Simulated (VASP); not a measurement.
# ReBr2 (P4/nmm) in VASP: single point with PBE

Aim: the single point of ReBr2 with PBE.

All numbers are computed with VASP 6.6.1; they aren't measurements. Logs are shortened: lines on timing, memory, paths and dates and some standing lists are left out, and cuts for length are marked.

### Step 1. The cell of the first run

The structure is tetragonal, space group P4/nmm (No. 129). The conventional cell has a = 5.270 Å, b = 5.270 Å, c = 6.640 Å, α = 90.00°, β = 90.00°, γ = 90.00°. Within 3.2 Å of Re (site symmetry 4mm) lie 5 Br at 2.43 to 2.94 Å. Within 4.0 Å of Br (site symmetry -4m2) lie 4 Re at 2.94 Å and 8 Br at 3.73 to 3.92 Å. Within 3.2 Å of Br (site symmetry 4mm) lie 1 Re at 2.43 Å.

### Step 2. Single point, PBE, collinear spin

The input, INCAR:

```
PREC = Accurate ; ENCUT = 520
EDIFF = 1E-6 ; ISMEAR = 0
SIGMA = 0.1 ; LREAL = F
LASPH = T ; NELM = 150
ALGO = Normal ; ISIF = 2
LWAVE = F ; LCHARG = F
ISPIN = 2 ; MAGMOM = 4.08 4.08 0.21 0.21 0.2 0.2
LORBIT = 11 ; LMAXMIX = 4
GGA = PE ; NBANDS = 34
```

The input, KPOINTS:

```
regular mesh
0
Gamma
  4 4 4
```

The input, POSCAR:

```
ReBr2
1.0
    5.2699194107      0.0000000000      0.0000000000
    0.0000000000      5.2699194107      0.0000000000
    0.0000000000      0.0000000000      6.6397712012
Re Br
2 4
Direct
    0.0000000000      0.5000000000      0.8038577988
    0.5000000000      0.0000000000      0.1961422012
    0.0000000000      0.0000000000      0.0000000000
    0.5000000000      0.5000000000      0.0000000000
    0.0000000000      0.5000000000      0.4377212797
    0.5000000000      0.0000000000      0.5622787203
```

Potentials or basis: VASP PAW PBE potentials, release 64 (Re, Br).

On the command line:

```sh
$ cat potpaw_PBE.64/Re/POTCAR potpaw_PBE.64/Br/POTCAR > POTCAR
$ mpirun -np 1 vasp_std > vasp.out
```

OUTCAR:

```text
PREC = Accurate
   ENCUT = 520
   EDIFF = 1E-6
   ISMEAR = 0
   LREAL = F
   LASPH = T
   NELM = 150
   ISIF = 2
   ISPIN = 2
   LORBIT = 11
   GGA = PE

 ion  position               nearest neighbor table
   1  0.000  0.500  0.804-   5 2.43   4 2.94   3 2.94   3 2.94   4 2.94
   2  0.500  0.000  0.196-   6 2.43   4 2.94   3 2.94   4 2.94   3 2.94
   3  0.000  0.000  0.000-   1 2.94   2 2.94   1 2.94   2 2.94
   4  0.500  0.500  0.000-   1 2.94   2 2.94   2 2.94   1 2.94
   5  0.000  0.500  0.438-   1 2.43
   6  0.500  0.000  0.562-   2 2.43

  LATTYP: Found a simple tetragonal cell.
 ALAT       =     5.2699194107
 C/A-ratio  =     1.2599379011

  Lattice vectors:

 A1 = (   5.2699194107,   0.0000000000,   0.0000000000)
 A2 = (   0.0000000000,   5.2699194107,   0.0000000000)
 A3 = (   0.0000000000,   0.0000000000,   6.6397712012)

Analysis of symmetry for initial positions (statically):
=====================================================================
 Subroutine PRICEL returns:
 Original cell was already a primitive cell.

 Routine SETGRP: Setting up the symmetry group for a
 simple tetragonal supercell.

 Subroutine GETGRP returns: Found 16 space group operations
 (whereof  8 operations were pure point group operations)
 out of a pool of 16 trial point group operations.

The static configuration has the point symmetry D_2d.
 The point group associated with its full space group is D_4h.

Analysis of symmetry for dynamics (positions and initial velocities):
=====================================================================
 Subroutine PRICEL returns:
 Original cell was already a primitive cell.

 Routine SETGRP: Setting up the symmetry group for a
 simple tetragonal supercell.

 Subroutine GETGRP returns: Found 16 space group operations
 (whereof  8 operations were pure point group operations)
 out of a pool of 16 trial point group operations.

The dynamic configuration has the point symmetry D_2d.
 The point group associated with its full space group is D_4h.

Analysis of structural, dynamic, and magnetic symmetry:
=====================================================================
 Subroutine PRICEL returns:
 Original cell was already a primitive cell.

 Routine SETGRP: Setting up the symmetry group for a
 simple tetragonal supercell.

 Subroutine GETGRP returns: Found 16 space group operations
 (whereof  8 operations were pure point group operations)
 out of a pool of 16 trial point group operations.

The overall configuration has the point symmetry D_2d.
 The point group associated with its full space group is D_4h.

 Subroutine INISYM returns: Found 16 space group operations
 (whereof  8 operations are pure point group operations),
 and found     1 'primitive' translations

----------------------------------------------------------------------------------------

                                     Primitive cell

  volume of cell :     184.4001

  direct lattice vectors                    reciprocal lattice vectors
     5.269919411  0.000000000  0.000000000     0.189756222  0.000000000  0.000000000
     0.000000000  5.269919411  0.000000000     0.000000000  0.189756222  0.000000000
     0.000000000  0.000000000  6.639771201     0.000000000  0.000000000  0.150607599

  length of vectors
     5.269919411  5.269919411  6.639771201     0.189756222  0.189756222  0.150607599

  position of ions in fractional coordinates (direct lattice)
     0.000000000  0.500000000  0.803857799
     0.500000000  0.000000000  0.196142201
     0.000000000  0.000000000  0.000000000
     0.500000000  0.500000000  0.000000000
     0.000000000  0.500000000  0.437721280
     0.500000000  0.000000000  0.562278720

  ion indices of the primitive-cell ions
   primitive index   ion index
                 1           1
                 2           2
                 3           3
                 4           4
                 5           5
                 6           6

[... 32 lines left out ...]
  0.500000  0.250000  0.000000      4.000000
  0.500000  0.500000  0.000000      1.000000
[... 10 lines left out ...]
  0.500000  0.250000  0.500000      4.000000
  0.500000  0.500000  0.500000      1.000000
   k-points           NKPTS =     18   k-points in BZ     NKDIM =     18   number of bands    NBANDS=     34
   number of dos      NEDOS =    301   number of ions     NIONS =      6
   total plane-waves  NPLWV =  80000
   dimension x,y,z NGX =    40 NGY =   40 NGZ =   50
   dimension x,y,z NGXF=    80 NGYF=   80 NGZF=  100
   ions per type =               2   4
   NGX,Y,Z   is equivalent  to a cutoff of  12.62, 12.62, 12.52 a.u.
   NGXF,Y,Z  is equivalent  to a cutoff of  25.24, 25.24, 25.04 a.u.
 SYSTEM =  unknown system
   PREC   = accura    normal or accurate (medium, high low for compatibility)
   ISTART =      0    job   : 0-new  1-cont  2-samecut
   ICHARG =      2    charge: 1-file 2-atom 10-const
   ISPIN  =      2    spin polarized calculation?
   LNONCOLLINEAR =      F non collinear calculations
   LSORBIT =      F    spin-orbit coupling
   LASPH  =      T    aspherical Exc in radial PAW
   ENCUT  =  520.0 eV  38.22 Ry    6.18 a.u.   9.80  9.80 12.35*2*pi/ulx,y,z
   NELM   =    150;   NELMIN=  2; NELMDL= -5     # of ELM steps
   EDIFF  = 0.1E-05   stopping-criterion for ELM
   LREAL  =      F    real-space projection
   EDIFFG = 0.1E-04   stopping-criterion for IOM
   NSW    =      0    number of steps for IOM
   IBRION =     -1    ionic relax: 0-MD 1-quasi-New 2-CG
   NFREE  =      0    steps in history (QN), initial steepest desc. (CG)
   ISIF   =      2    stress and relaxation
   ISYM   =      2    0-nonsym 1-usesym 2-fastsym
   POTIM  = 0.5000    time-step for ionic-motion
   TEBEG  =    0.0;   TEEND  =   0.0 temperature during run
   PSTRESS=    0.0 pullay stress
   NELECT =      42.0000    total number of electrons
   NUPDOWN=      -1.0000    fix difference up-down
   EMIN   =  10.00;   EMAX   =-10.00  energy-range for DOS
   EFERMI =   0.00;   METHOD = LEGACY
   ISMEAR =     0;   SIGMA  =   0.10  broadening in eV -4-tet -1-fermi 0-gaus
   EFERMI_NEDOS =   21; number of points for ismear=-14 and -15
   IALGO  =     38    algorithm
   IMIX   =      4    mixing-type and parameters
     AMIX     =   0.40;   BMIX     =  1.00
     AMIX_MAG =   1.60;   BMIX_MAG =  1.00
  volume/ion in A,a.u.               =      30.73       207.40
  Fermi-wavevector in a.u.,A,eV,Ry     =   0.999780  1.889309 13.599827  0.999559
  Thomas-Fermi vector in A             =   2.132092
   LORBIT       =     11    0 simple, 1 ext, 2 COOP (PROOUT), +10 PAW based schemes
   GGA     = PE    functional components
   LHFCALC =     F    Hartree Fock is set to
   AEXX    =    0.0000 exact exchange contribution
   IVDW    =     0    specifies the selected vdW correction
   LEPSILON=     F    determine dielectric tensor
   LRPA    =     F    only Hartree local field effects (RPA)
 spin polarized calculation
 Gauss-broadening in eV      SIGMA  =   0.10
  energy-cutoff  :      520.00
  volume of cell :      184.40
 maximum number of plane-waves:      4996
 NGX is ok and might be reduce to    40

 number of electron      41.9999999 magnetization      10.0000261

 number of electron      41.9999999 magnetization       9.9999691

 Free energy of the ion-electron system (eV)
  ---------------------------------------------------
  ext. energy  EPLUGINS =         0.00000000
  ---------------------------------------------------
  free energy    TOTEN  =       -25.00389337 eV

  energy without entropy =      -25.00275323  energy(sigma->0) =      -25.00332330

 E-fermi :   2.1085     XC(G=0):  -8.6319

 val. band max:        2.0035469093   @ k =   0.2500   0.0000   0.5000
 cond. band min:       2.1389234498   @ k =   0.0000   0.0000   0.5000
 fundamental gap:      0.1353765405
 Fermi energy:         2.1084590436

 spin component 1

 k-point     1 :       0.0000    0.0000    0.0000
  band No.  band energies     occupation
      1     -14.2109      1.00000
      2     -13.6462      1.00000
      3     -13.0913      1.00000
      4     -12.7857      1.00000
      5      -3.6856      1.00000
      6      -3.6115      1.00000
[... 637 lines left out ...]
     32       8.7463      0.00000
     33       8.7910      0.00000
 Fermi energy:         2.1084590436

 spin component 2

 k-point     1 :       0.0000    0.0000    0.0000
  band No.  band energies     occupation
      1     -13.9982      1.00000
      2     -13.4626      1.00000
      3     -12.9198      1.00000
      4     -12.6107      1.00000
      5      -3.0907      1.00000
      6      -3.0907      1.00000
[... 637 lines left out ...]
     32       9.6861      0.00000
     33       9.9205      0.00000
 [bands above 33 left out]

------------------------ aborting loop because EDIFF is reached ----------------------------------------

  FORCE on cell =-STRESS in cart. coord.  units (eV):
  Direction    XX          YY          ZZ          XY          YZ          ZX
  --------------------------------------------------------------------------------------
  -------------------------------------------------------------------------------------
  Total        0.0355809      0.0355809     -0.0091570      0.0000000      0.0000000      0.0000000
  in kB        0.3091484      0.3091484     -0.0795614      0.0000000      0.0000000      0.0000000
  external PRESSURE =       0.1795785 kB  Pullay stress =       0.0000000 kB

 VOLUME and BASIS-vectors are now :
 -----------------------------------------------------------------------------
  energy-cutoff  :      520.00
  volume of cell :      184.40
      direct lattice vectors                 reciprocal lattice vectors
     5.269919411  0.000000000  0.000000000     0.189756222  0.000000000  0.000000000
     0.000000000  5.269919411  0.000000000     0.000000000  0.189756222  0.000000000
     0.000000000  0.000000000  6.639771201     0.000000000  0.000000000  0.150607599

 POSITION                                       TOTAL-FORCE (eV/Angst)
 -----------------------------------------------------------------------------------
      0.00000      2.63496      5.33743        -0.000000      0.000000      0.006121
      2.63496      0.00000      1.30234         0.000000      0.000000     -0.006121
      0.00000      0.00000      0.00000         0.000000      0.000000      0.000000
      2.63496      2.63496      0.00000         0.000000      0.000000      0.000000
      0.00000      2.63496      2.90637        -0.000000      0.000000      0.011278
      2.63496      0.00000      3.73340         0.000000      0.000000     -0.011278
 -----------------------------------------------------------------------------------
    total drift:                                0.000000      0.000000     -0.000000

  FREE ENERGIE OF THE ION-ELECTRON SYSTEM (eV)
  ---------------------------------------------------
  free  energy   TOTEN  =       -25.0038933656 eV

  energy  without entropy=      -25.0027532268  energy(sigma->0) =      -25.00332330

 total charge

# of ion       s       p       d       tot
------------------------------------------
    1        0.391   0.223   4.661   5.275
    2        0.391   0.223   4.661   5.275
    3        1.619   3.175   0.029   4.823
    4        1.619   3.175   0.029   4.823
    5        1.614   3.221   0.028   4.863
    6        1.614   3.221   0.028   4.863
--------------------------------------------------
tot          7.249  13.237   9.437  29.922

 magnetization (x)

# of ion       s       p       d       tot
------------------------------------------
    1        0.136   0.052   3.787   3.976
    2        0.136   0.052   3.787   3.976
    3        0.025   0.108   0.021   0.154
    4        0.025   0.108   0.021   0.154
    5        0.008   0.125   0.014   0.146
    6        0.008   0.125   0.014   0.146
--------------------------------------------------
tot          0.338   0.570   7.643   8.551
```

Wall time 7.5 min (1 thread of Intel Xeon 8259CL, shared host); peak memory 0.43 GiB.

Results:

| Property | Result |
| --- | --- |
| Free energy | -25.0039 eV |
| Pressure | 0.0 GPa |
| Largest force | 0.011 eV/Å |
| Band gap on the k mesh | zero (filled and empty bands overlap) |
| Net moment | 10.00 μB per cell |
| Site moments | Re +3.98; Br +0.15 μB |
| Valence electrons inside the program's atomic spheres | Re 5.28; Br 4.82, 4.86 (each value once) |

Forces in eV/Å, atoms in the order of the input:
```
Re   0.000  0.000  0.006
Re   0.000  0.000 -0.006
Br   0.000  0.000  0.000
Br   0.000  0.000  0.000
Br   0.000  0.000  0.011
Br   0.000  0.000 -0.011
```

Levels at points of the mesh, in eV from the Fermi level:
Spin up:
| k point | band 22 | band 23 | band 24 | band 25 | band 26 | band 27 | band 28 | band 29 | band 30 | band 31 |
| --- | --- | --- | --- | --- | --- | --- | --- | --- | --- | --- |
| (0.00, 0.00, 0.00) | -0.65 | -0.46 | -0.46 | -0.35 | -0.25 | -0.25 | 0.47 | 4.14 | 4.14 | 4.75 |
| (0.50, 0.00, 0.00) | -1.42 | -0.59 | -0.59 | -0.46 | -0.46 | 1.90 | 1.90 | 5.07 | 5.07 | 5.25 |
| (0.50, 0.50, 0.00) | -1.38 | -1.28 | -1.28 | -0.46 | -0.46 | 2.88 | 2.88 | 4.58 | 4.58 | 5.74 |
| (0.00, 0.00, 0.50) | -0.83 | -0.64 | -0.64 | -0.46 | 0.03 | 1.04 | 1.07 | 4.62 | 5.22 | 5.22 |
| (0.50, 0.00, 0.50) | -1.07 | -0.56 | -0.56 | -0.51 | -0.51 | 2.38 | 2.38 | 4.76 | 4.76 | 5.66 |
| (0.50, 0.50, 0.50) | -1.09 | -1.00 | -1.00 | -0.47 | -0.47 | 2.83 | 2.83 | 3.26 | 3.26 | 6.64 |
Spin down:
```
           k point  band 14  band 15  band 16  band 17  band 18  band 19
(0.00, 0.00, 0.00)    -3.38    -1.99    -1.99     0.32     0.67     1.03
(0.50, 0.00, 0.00)    -2.85    -2.78    -2.78     0.70     0.70     0.99
(0.50, 0.50, 0.00)    -3.44    -1.71    -1.71     0.42     0.42     0.59
(0.00, 0.00, 0.50)    -3.09    -1.88    -1.88     0.38     0.88     1.00
(0.50, 0.00, 0.50)    -2.68    -2.66    -2.66     0.82     0.82     0.84
(0.50, 0.50, 0.50)    -3.11    -1.84    -1.84     0.59     0.59     0.65
```

Caveat: spin-orbit coupling is left out, which moves the levels of the heavy elements.

The gap in the log of VASP goes by the Fermi energy; the results here count the filled bands.